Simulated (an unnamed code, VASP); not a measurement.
# LiBBr4: VASP beside the unnamed code

```xyz
6
Lattice="4.3729 0.0000 0.0000 -2.1864 3.7870 0.0000 0.0000 0.0000 12.4601" Properties=species:S:1:pos:R:3 pbc="T T T"
Li    2.1864    1.2623    6.2300
B     0.0000    0.0000    0.0000
Br    2.1864    1.2623    2.5276
Br    2.1864    1.2623    9.9325
Br    2.1864    1.2623    0.0000
Br    0.0000    2.5247    6.2300
```

Alike in both runs: functional PBE; k mesh 6 × 6 × 2; occupations gaussian, width 0.1 eV; no spin polarisation.

The unnamed code relaxed the structure, and its values are those at the end. VASP's run is a single point on that final structure, the one shown.

|  | VASP | unnamed code |
| --- | --- | --- |
| version | VASP 6.6.1 | unnamed code |
| potentials or method | VASP PAW PBE potentials, release 64 (Li_sv, B, Br) | scalar-relativistic, plane waves, PAW |
| plane-wave cutoff (eV) | 520 | 420 |
| valence electrons in the cell | 34 | 34 |

```csv
,VASP,unnamed code,unnamed code less VASP
gap on the k mesh at the Fermi level (eV),1.30,1.30,0.000
least direct gap on the mesh (eV),1.54,1.54,-0.001
rms of the force components (eV/Å),0.005,0.004,-0.0010
```

The functional is the same, so the differences come from potentials, cutoffs and numerics.

Noted on VASP's run: the cutoff is under 1.25 times that of the potentials, so the pressure is a little rough.

How long it took:

- unnamed code: 29 s of wall time on 1 thread of an AMD EPYC 9R45 (Zen 5), started by `dft run input.yaml --threads 1 --pin off --max-ram 2560MiB --backend cpu --events-out ev --progress --plain --runs-dir out`.

Each run was timed once on a shared host, so it is rough. The unnamed code's time covers its whole relaxation, of 12 steps. The unnamed code was a development build.
